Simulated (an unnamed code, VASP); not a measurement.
One calculation of BN, two programs

File POSCAR:

```
BN
1.0
    2.5439499996      0.0000000000      0.0000000000
   -1.2719749998      2.2031253256      0.0000000000
    0.0000000000      0.0000000000      4.1657371881
B N
2 2
Direct
    0.3333333333      0.6666666667      0.0002034650
    0.6666666667      0.3333333333      0.5002034650
    0.3333333333      0.6666666667      0.3747965350
    0.6666666667      0.3333333333      0.8747965350
```

The input INCAR.step1:

```
PREC = Accurate
ENCUT = 1460
ISMEAR = 0
SIGMA = 0.01
LREAL = F
LASPH = T
NELM = 120
NBANDS = 16
GGA = PE
ALGO = Normal
EDIFF = 1E-5
LWAVE = T
LCHARG = F
GGA_COMPAT = F
```

File INCAR.step2:

```
PREC = Accurate
ENCUT = 1460
EDIFF = 1E-6
ISMEAR = 0
SIGMA = 0.01
LREAL = F
LASPH = T
NELM = 120
ALGO = Normal
ISIF = 2
LWAVE = F
LCHARG = T
METAGGA = R2SCAN
LMIXTAU = T
LELF = T
LVHAR = T
NBANDS = 16
ISTART = 1
GGA_COMPAT = F
```

KPOINTS

```
regular mesh
0
Gamma
  12 12 6
```

Input for the unnamed code:

```yaml
crystal:
  lattice:
    - [2.5439499996, 0.0, 0.0]
    - [-1.2719749998, 2.2031253256, 0.0]
    - [0.0, 0.0, 4.1657371881]
  atoms:
    - { symbol: B, position: [0.3333333333, 0.6666666667, 0.000203465] }
    - { symbol: B, position: [0.6666666667, 0.3333333333, 0.500203465] }
    - { symbol: "N", position: [0.3333333333, 0.6666666667, 0.374796535] }
    - { symbol: "N", position: [0.6666666667, 0.3333333333, 0.874796535] }
kpoints:
  mp_grid: { grid: [12, 12, 6] }
  band_path:
    path:
      - [0.0, 0.0, 0.0]
      - [0.5, 0.0, 0.0]
      - [0.3333333333, 0.3333333333, 0.0]
      - [0.0, 0.0, 0.5]
      - [0.5, 0.0, 0.5]
      - [0.3333333333, 0.3333333333, 0.5]
      - [0.1, 0.0, 0.0]
    npoints: 1
hamiltonian:
  xc: r2scan
scf:
  occupations: { method: fixed }
  n_extra_bands: 5
output:
  forces: true
  stress: true
  eigenvalues: true
```

Change from the starting cell: uniaxial_z strain -1.0%.

Alike in both runs: task single point; functional r2SCAN; k mesh 12 × 12 × 6; no spin polarisation.

```csv
,VASP,unnamed code
version,VASP 6.6.1,unnamed code
potentials or method,"VASP PAW PBE potentials, release 64 (B_h, N_h)","plane waves, PAW"
plane-wave cutoff (eV),1460,500
occupations,"gaussian, width 0.01 eV",fixed
valence electrons in the cell,16,16
```

The unnamed code gave:

* gap on the k mesh at the Fermi level (eV): 5.78
* pressure (GPa): 4.1
* traceless stress, the component that is largest in VASP (GPa): 6.94

Task: Which values does VASP return?

Result: gap on the k mesh at the Fermi level (eV): 5.76; pressure (GPa): 3.6; traceless stress, the component that is largest in VASP (GPa): 6.97.

VASP's potentials were made for PBE, not for r2SCAN.

How long it took:

|  | unnamed code | VASP |
| --- | --- | --- |
| wall time | 2.1 s | not given |
| run on | 2 threads | 1 core |
| processor | AMD EPYC 7R13 (Zen 3) | Intel Xeon Platinum 8259CL (Skylake/Cascade Lake) |
| launch command | `dft run input.yaml --threads 2 --pin off --max-ram 20275MiB --backend cpu --events-out ev --progress --plain --runs-dir out` | `mpirun -np 1 vasp_std > vasp.out` |

Each run was timed once on a host shared with other jobs, which can slow it. A run may also have computed things that aren't shown. The unnamed code was a development build. These times show the scale of the cost.
